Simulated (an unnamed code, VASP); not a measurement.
GaP in VASP and in the unnamed code

```
Ga P
1.0
     0.00000    2.72525    2.72525
     2.72525    0.00000    2.72525
     2.72525    2.72525    0.00000
Ga P
1 1
Direct
  0.00000 0.00000 0.00000
  0.25000 0.26000 0.25000
```

Alike in both runs: task single point; functional PBE; k mesh 6 × 6 × 6; no spin polarisation.

|  | VASP | unnamed code |
| --- | --- | --- |
| version | VASP 6.6.1 | unnamed code |
| potentials or method | VASP PAW PBE potentials, release 64 (Ga_d, P), cutoff 520 eV | plane waves, PAW |
| occupations | gaussian, width 0.01 eV | fixed |
| valence electrons in the cell | 18 | 18 |

```tsv
	VASP	unnamed code	unnamed code less VASP
rms of the force components (eV/Å)	0.224	0.226	+0.0017
```

Atom by atom the forces differ by 0.002 eV/Å (rms over components).

Time and hardware:

- unnamed code: 2.1 s of wall time on 1 thread of an Arm Neoverse V2.

Each time is that of a single run on a shared host, so it is rough. A run may also have computed things that aren't shown. The unnamed code was a development build.
